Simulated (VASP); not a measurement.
# C (Fd-3m) in VASP: single point with r2SCAN

Aim: the single point of C with r2SCAN.

Everything below comes from runs of VASP 6.6.1. Logs are shortened: lines on timing, memory, paths and dates and some standing lists are left out, and cuts for length are marked.

### 1 The cell of the first run

It takes space group Fd-3m (No. 227, cubic). The conventional cell has a = 3.567 Å, b = 3.567 Å, c = 3.567 Å, α = 90.00°, β = 90.00°, γ = 90.00°. Within 2.1 Å of C (site symmetry -43m) lie 4 C at 1.54 Å.

### 2 Single point, r2SCAN

POSCAR

```
C
1.0
    0.0000000000      1.7835000000      1.7835000000
    1.7835000000      0.0000000000      1.7835000000
    1.7835000000      1.7835000000      0.0000000000
C
2
Direct
    0.0000000000      0.0000000000      0.0000000000
    0.2500000000      0.2500000000      0.2500000000
```

INCAR.step1

```
SYSTEM = C
  PREC = Accurate
  ENCUT = 660
  ISMEAR = 0
  SIGMA = 0.01
  LREAL = .FALSE.
  LASPH = .TRUE.
  NELM = 120
  NBANDS = 11
  GGA = PE
  ALGO = Normal
  EDIFF = 1E-5
  LWAVE = .TRUE.
  LCHARG = .FALSE.
  GGA_COMPAT = .FALSE.
```

INCAR.step2

```
SYSTEM = C
  PREC = Accurate
  ENCUT = 660
  EDIFF = 1E-6
  ISMEAR = 0
  SIGMA = 0.01
  LREAL = .FALSE.
  LASPH = .TRUE.
  NELM = 120
  ALGO = Normal
  ISIF = 2
  LWAVE = .FALSE.
  LCHARG = .FALSE.
  METAGGA = R2SCAN
  LMIXTAU = .TRUE.
  NBANDS = 11
  ISTART = 1
  GGA_COMPAT = .FALSE.
```

KPOINTS

```
Automatic mesh
0
G
  12 12 12
  0 0 0
```

Potentials or basis: VASP PAW PBE potentials, release 64 (C).

The run is started by

```console
cat potpaw_PBE.64/C/POTCAR > POTCAR
cp INCAR.step1 INCAR
mpirun -np 1 vasp_std > vasp.out
cp INCAR.step2 INCAR
mpirun -np 1 vasp_std > vasp.out
```

OUTCAR:

```text
SYSTEM = C
   PREC = Accurate
   ENCUT = 660
   EDIFF = 1E-6
   ISMEAR = 0
   LREAL = .FALSE.
   LASPH = .TRUE.
   NELM = 120
   ISIF = 2
   METAGGA = R2SCAN
   ISTART = 1

 ion  position               nearest neighbor table
   1  0.000  0.000  0.000-   2 1.54   2 1.54   2 1.54   2 1.54
   2  0.250  0.250  0.250-   1 1.54   1 1.54   1 1.54   1 1.54

  LATTYP: Found a face centered cubic cell.
 ALAT       =     3.5670000000

  Lattice vectors:

 A1 = (   0.0000000000,   1.7835000000,   1.7835000000)
 A2 = (   1.7835000000,   0.0000000000,   1.7835000000)
 A3 = (   1.7835000000,   1.7835000000,   0.0000000000)

Analysis of symmetry for initial positions (statically):
=====================================================================
 Subroutine PRICEL returns:
 Original cell was already a primitive cell.

 Routine SETGRP: Setting up the symmetry group for a
 face centered cubic supercell.

 Subroutine GETGRP returns: Found 48 space group operations
 (whereof 24 operations were pure point group operations)
 out of a pool of 48 trial point group operations.

The static configuration has the point symmetry T_d .
 The point group associated with its full space group is O_h .

Analysis of symmetry for dynamics (positions and initial velocities):
=====================================================================
 Subroutine PRICEL returns:
 Original cell was already a primitive cell.

 Routine SETGRP: Setting up the symmetry group for a
 face centered cubic supercell.

 Subroutine GETGRP returns: Found 48 space group operations
 (whereof 24 operations were pure point group operations)
 out of a pool of 48 trial point group operations.

The dynamic configuration has the point symmetry T_d .
 The point group associated with its full space group is O_h .

 Subroutine INISYM returns: Found 48 space group operations
 (whereof 24 operations are pure point group operations),
 and found     1 'primitive' translations

----------------------------------------------------------------------------------------

                                     Primitive cell

  volume of cell :      11.3462

  direct lattice vectors                    reciprocal lattice vectors
     0.000000000  1.783500000  1.783500000    -0.280347631  0.280347631  0.280347631
     1.783500000  0.000000000  1.783500000     0.280347631 -0.280347631  0.280347631
     1.783500000  1.783500000  0.000000000     0.280347631  0.280347631 -0.280347631

  length of vectors
     2.522249888  2.522249888  2.522249888     0.485576341  0.485576341  0.485576341

  position of ions in fractional coordinates (direct lattice)
     0.000000000  0.000000000  0.000000000
     0.250000000  0.250000000  0.250000000

  ion indices of the primitive-cell ions
   primitive index   ion index
                 1           1
                 2           2

----------------------------------------------------------------------------------------

 KPOINTS: Automatic mesh

Automatic generation of k-mesh.
 Grid dimensions read from file:
 generate k-points for:   12   12   12

 Generating k-lattice:

  Cartesian coordinates                     Fractional coordinates (reciprocal lattice)
    -0.023362303  0.023362303  0.023362303     0.083333333  0.000000000  0.000000000
     0.023362303 -0.023362303  0.023362303     0.000000000  0.083333333  0.000000000
     0.023362303  0.023362303 -0.023362303     0.000000000  0.000000000  0.083333333

  Length of vectors
     0.040464695  0.040464695  0.040464695

  Shift w.r.t. Gamma in fractional coordinates (k-lattice)
     0.000000000  0.000000000  0.000000000

 Subroutine IBZKPT returns following result:
 ===========================================

 Found     72 irreducible k-points:

 Following reciprocal coordinates:
            Coordinates               Weight
  0.000000  0.000000  0.000000      1.000000
  0.083333  0.000000  0.000000      8.000000
  0.166667  0.000000  0.000000      8.000000
  0.250000  0.000000  0.000000      8.000000
  0.333333  0.000000  0.000000      8.000000
  0.416667  0.000000  0.000000      8.000000
[... 16 lines left out ...]
  0.500000  0.166667  0.000000     24.000000
 -0.416667  0.166667  0.000000     24.000000
 [... further k-points ...]
   k-points           NKPTS =     72   k-points in BZ     NKDIM =     72   number of bands    NBANDS=     11
   number of dos      NEDOS =    301   number of ions     NIONS =      2
   total plane-waves  NPLWV =  13824
   dimension x,y,z NGX =    24 NGY =   24 NGZ =   24
   dimension x,y,z NGXF=    48 NGYF=   48 NGZF=   48
   ions per type =               2
   NGX,Y,Z   is equivalent  to a cutoff of  15.82, 15.82, 15.82 a.u.
   NGXF,Y,Z  is equivalent  to a cutoff of  31.64, 31.64, 31.64 a.u.
 SYSTEM =  C
   PREC   = accura    normal or accurate (medium, high low for compatibility)
   ISTART =      1    job   : 0-new  1-cont  2-samecut
   ICHARG =      0    charge: 1-file 2-atom 10-const
   ISPIN  =      1    spin polarized calculation?
   LNONCOLLINEAR =      F non collinear calculations
   LSORBIT =      F    spin-orbit coupling
   LASPH  =      T    aspherical Exc in radial PAW
   ENCUT  =  660.0 eV  48.51 Ry    6.96 a.u.   5.28  5.28  5.28*2*pi/ulx,y,z
   NELM   =    120;   NELMIN=  2; NELMDL=  0     # of ELM steps
   EDIFF  = 0.1E-05   stopping-criterion for ELM
   LREAL  =      F    real-space projection
   EDIFFG = 0.1E-04   stopping-criterion for IOM
   NSW    =      0    number of steps for IOM
   IBRION =     -1    ionic relax: 0-MD 1-quasi-New 2-CG
   NFREE  =      0    steps in history (QN), initial steepest desc. (CG)
   ISIF   =      2    stress and relaxation
   ISYM   =      2    0-nonsym 1-usesym 2-fastsym
   POTIM  = 0.5000    time-step for ionic-motion
   TEBEG  =    0.0;   TEEND  =   0.0 temperature during run
   PSTRESS=    0.0 pullay stress
   NELECT =       8.0000    total number of electrons
   NUPDOWN=      -1.0000    fix difference up-down
   EMIN   =  10.00;   EMAX   =-10.00  energy-range for DOS
   EFERMI =   0.00;   METHOD = LEGACY
   ISMEAR =     0;   SIGMA  =   0.01  broadening in eV -4-tet -1-fermi 0-gaus
   EFERMI_NEDOS =   21; number of points for ismear=-14 and -15
   IALGO  =     38    algorithm
   IMIX   =      4    mixing-type and parameters
     AMIX     =   0.40;   BMIX     =  1.00
     AMIX_MAG =   1.60;   BMIX_MAG =  1.00
  volume/ion in A,a.u.               =       5.67        38.28
  Fermi-wavevector in a.u.,A,eV,Ry     =   1.457097  2.753514 28.886949  2.123131
  Thomas-Fermi vector in A             =   2.573938
   LORBIT       =      0    0 simple, 1 ext, 2 COOP (PROOUT), +10 PAW based schemes
   METAGGA = R2SCAN    functional components
   LHFCALC =     F    Hartree Fock is set to
   AEXX    =    0.0000 exact exchange contribution
   IVDW    =     0    specifies the selected vdW correction
   LEPSILON=     F    determine dielectric tensor
   LRPA    =     F    only Hartree local field effects (RPA)
 non-spin polarized calculation
 Gauss-broadening in eV      SIGMA  =   0.01
  energy-cutoff  :      660.00
  volume of cell :       11.35
 maximum number of plane-waves:       448
 NGX is ok and might be reduce to    24

 number of electron       8.0000000 magnetization

 Free energy of the ion-electron system (eV)
  ---------------------------------------------------
  ext. energy  EPLUGINS =         0.00000000
  ---------------------------------------------------
  free energy    TOTEN  =       -19.66902788 eV

  energy without entropy =      -19.66902788  energy(sigma->0) =      -19.66902788

 E-fermi :   9.8829     XC(G=0): -14.2556

 val. band max:        9.7066531017   @ k =   0.0000   0.0000   0.0000
 cond. band min:      14.0499597426   @ k =   0.3333   0.3333   0.0000
 fundamental gap:      4.3433066408
 Fermi energy:         9.8829165121

 k-point     1 :       0.0000    0.0000    0.0000
  band No.  band energies     occupation
      1     -12.9839      2.00000
      2       9.7067      2.00000
      3       9.7067      2.00000
      4       9.7067      2.00000
      5      15.5420      0.00000
      6      15.5420      0.00000
      7      15.5420      0.00000
      8      23.5182      0.00000
      9      30.1019      0.00000
     10      37.0938      0.00000
     11      37.0938      0.00000

 k-point     2 :       0.0833    0.0000    0.0000
  band No.  band energies     occupation
      1     -12.7834      2.00000
      2       8.3901      2.00000
      3       9.3617      2.00000
      4       9.3617      2.00000
      5      15.9941      0.00000
      6      15.9941      0.00000
      7      16.3090      0.00000
      8      23.7223      0.00000
      9      30.4456      0.00000
     10      35.0442      0.00000
     11      35.0442      0.00000

 k-point     3 :       0.1667    0.0000    0.0000
  band No.  band energies     occupation
      1     -12.1838      2.00000
      2       5.6979      2.00000
      3       8.6154      2.00000
      4       8.6154      2.00000
      5      16.9740      0.00000
      6      16.9740      0.00000
      7      17.4435      0.00000
      8      24.3105      0.00000
      9      31.1636      0.00000
     10      33.4049      0.00000
     11      33.4049      0.00000

 k-point     4 :       0.2500    0.0000    0.0000
  band No.  band energies     occupation
      1     -11.1948      2.00000
      2       2.7023      2.00000
      3       7.8477      2.00000
      4       7.8477      2.00000
      5      17.8838      0.00000
      6      17.8838      0.00000
      7      18.1872      0.00000
      8      25.1290      0.00000
      9      31.5994      0.00000
     10      32.9987      0.00000
     11      32.9987      0.00000
[... 239 lines left out ...]
 k-point    22 :       0.4167    0.1667    0.0000
  band No.  band energies     occupation
      1      -8.6371      2.00000
      2      -0.6522      2.00000
      3       5.1538      2.00000
      4       5.4103      2.00000
      5      16.7037      0.00000
      6      21.2938      0.00000
      7      21.3367      0.00000
      8      23.0935      0.00000
      9      32.0159      0.00000
     10      33.3831      0.00000
     11      38.3442      0.00000

 k-point    23 :       0.5000    0.1667    0.0000
  band No.  band energies     occupation
      1      -7.0167      2.00000
      2      -2.9686      2.00000
      3       4.3998      2.00000
      4       5.5015      2.00000
      5      17.1494      0.00000
      6      20.9948      0.00000
      7      21.4407      0.00000
      8      24.8273      0.00000
      9      31.0188      0.00000
     10      34.8846      0.00000
     11      37.5500      0.00000

 k-point    24 :      -0.4167    0.1667    0.0000
  band No.  band energies     occupation
      1      -6.5920      2.00000
      2      -3.4840      2.00000
      3       3.8905      2.00000
      4       5.9000      2.00000
      5      17.6091      0.00000
      6      20.4688      0.00000
      7      21.4184      0.00000
      8      26.0870      0.00000
      9      30.2607      0.00000
     10      34.9741      0.00000
     11      35.6941      0.00000

 [... further k-points ...]
[... 5 lines left out ...]
  --------------------------------------------------------------------------------------
  -------------------------------------------------------------------------------------
  Total       -0.1696910     -0.1696910     -0.1696910      0.0000000      0.0000000      0.0000000
  in kB      -23.9618389    -23.9618389    -23.9618389      0.0000000      0.0000000      0.0000000
  external PRESSURE =     -23.9618389 kB  Pullay stress =       0.0000000 kB

 VOLUME and BASIS-vectors are now :
 -----------------------------------------------------------------------------
  energy-cutoff  :      660.00
  volume of cell :       11.35
      direct lattice vectors                 reciprocal lattice vectors
     0.000000000  1.783500000  1.783500000    -0.280347631  0.280347631  0.280347631
     1.783500000  0.000000000  1.783500000     0.280347631 -0.280347631  0.280347631
     1.783500000  1.783500000  0.000000000     0.280347631  0.280347631 -0.280347631

 POSITION                                       TOTAL-FORCE (eV/Angst)
 -----------------------------------------------------------------------------------
      0.00000      0.00000      0.00000        -0.000000     -0.000000     -0.000000
      0.89175      0.89175      0.89175         0.000000      0.000000      0.000000
 -----------------------------------------------------------------------------------
    total drift:                               -0.000000      0.000000      0.000000

  FREE ENERGIE OF THE ION-ELECTRON SYSTEM (eV)
  ---------------------------------------------------
  free  energy   TOTEN  =       -19.6690278849 eV

  energy  without entropy=      -19.6690278849  energy(sigma->0) =      -19.66902788
```

Wall time 42 s (1 thread of Intel Xeon 8481C, shared host); peak memory 0.14 GiB.

What came out:

* Free energy: -19.6690 eV
* Pressure: -2.4 GPa
* Band gap on the k mesh: 4.34 eV (least direct gap 5.84 eV)

Levels at points of the mesh, in eV from the valence-band top:
```csv
k point,band 1,band 2,band 3,band 4,band 5,band 6,band 7,band 8
"(0.00, 0.00, 0.00)",-22.69,0.00,0.00,0.00,5.84,5.84,5.84,13.81
"(0.50, 0.00, 0.00)",-16.75,-14.04,-2.98,-2.98,8.88,8.88,9.12,16.69
"(0.50, 0.50, 0.00)",-13.59,-13.59,-6.66,-6.66,5.00,5.00,17.87,17.87
```

Caveat: the PAW data sets were made with another functional, which shifts forces and pressure a little. A k mesh can miss the band edges.
